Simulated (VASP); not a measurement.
## CF4: single point with LDA

System: CF4.

```
C F
1.0
     8.99588    0.00000    0.00000
     0.00000    8.99588    0.00000
     0.00000    0.00000    8.99588
C F
8 32
Direct
  0.33741 0.11708 0.51017
  0.34539 0.55283 0.90661
  0.87587 0.56056 0.90509
  0.00937 0.75120 0.42866
  0.68315 0.33697 0.26650
  0.51620 0.80108 0.23424
  0.16087 0.10217 0.93445
  0.70013 0.98835 0.73604
  0.41257 0.19517 0.61072
  0.35035 0.96550 0.53180
  0.19767 0.15058 0.51609
  0.40490 0.13906 0.38328
  0.24710 0.64743 0.97226
  0.44625 0.50713 0.99790
  0.27366 0.43555 0.85728
  0.40091 0.63166 0.79552
  0.90639 0.68029 0.97790
  0.94948 0.44514 0.95330
  0.73177 0.52341 0.91385
  0.91350 0.57641 0.76060
  0.09847 0.82340 0.52179
  0.09343 0.66721 0.33440
  0.92803 0.65922 0.50942
  0.92702 0.84072 0.35222
  0.55683 0.38916 0.30199
  0.71841 0.22739 0.36066
  0.68188 0.28223 0.12658
  0.77971 0.44471 0.26943
  0.52850 0.71343 0.11939
  0.58688 0.73713 0.34774
  0.57412 0.93323 0.20526
  0.37193 0.82287 0.27364
  0.27696 0.17499 0.98946
  0.10129 0.03579 0.05326
  0.06341 0.18855 0.86196
  0.20926 0.99867 0.84280
  0.73995 0.10131 0.82120
  0.56159 0.95573 0.76448
  0.70739 0.03222 0.59612
  0.79362 0.87461 0.76793
```

- Program: VASP 6.6.1
- Task: single point
- Functional: LDA
- Potentials or basis: VASP PAW LDA potentials, release 64 (C_h, F_h)
- Cutoff: 1010 eV
- k mesh: 1 × 1 × 1
- Occupations: fermi-dirac, width 0.05 eV
- Spin: no spin polarisation

The pressure is -0.5 GPa, the largest force is 2.696 eV/Å and the band gap on the k mesh is 8.55 eV.

Forces in eV/Å, atoms in the order of the input:
```
C    1.550 -2.134  0.557
C   -1.501  1.268 -0.403
C   -0.528 -1.404 -1.810
C    1.359 -1.634  0.317
C    1.139 -1.480 -1.065
C   -0.725  0.554  1.255
C    0.216 -0.492  0.756
C    0.569  0.507  0.463
F   -0.415 -0.476  0.265
F   -0.119  1.620  0.606
F   -0.378  0.388 -0.418
F   -0.594  0.633 -0.900
F    0.554 -0.943  0.207
F    0.508 -0.214  0.361
F   -0.311 -0.005 -0.392
F    0.513 -0.497 -0.093
F   -0.037  0.515  0.458
F    0.736 -0.298  0.796
F    0.282  0.829 -0.009
F   -0.438  0.342  0.864
F   -0.208  0.135 -0.556
F   -0.596  0.857  0.657
F   -0.293  0.133 -0.404
F   -0.361  0.559 -0.273
F   -2.187  0.619  0.345
F    0.196  0.422 -0.389
F   -0.187  0.049  0.758
F    1.051  0.457  0.294
F   -0.132  0.329 -0.182
F   -0.177  0.378 -0.219
F    0.083 -0.320  0.007
F    1.179 -0.515 -0.632
F   -0.285  0.583 -0.743
F   -0.728  0.232 -0.645
F    0.886 -0.498  0.934
F   -0.050  0.025 -0.306
F    0.175  0.137  0.181
F   -0.263 -0.762  0.293
F    0.524 -0.578 -0.156
F   -1.008  0.678 -0.776
```

Stress tensor (GPa, compression positive):
```
-0.08  0.75  0.04
 0.75 -0.91  0.23
 0.04  0.23 -0.44
```

Levels at points of the mesh, in eV from the valence-band top:
| k point | band 125 | band 126 | band 127 | band 128 | band 129 | band 130 | band 131 | band 132 |
| --- | --- | --- | --- | --- | --- | --- | --- | --- |
| (0.00, 0.00, 0.00) | -0.13 | -0.10 | -0.03 | 0.00 | 8.55 | 10.39 | 10.44 | 10.57 |

Wall time 8.9 min on 1 thread of AMD EPYC 7R13 Processor (Zen 3), with other jobs on the host, peak memory 0.96 GiB.

Caveat: the k points lie up to 0.70 Å⁻¹ apart.
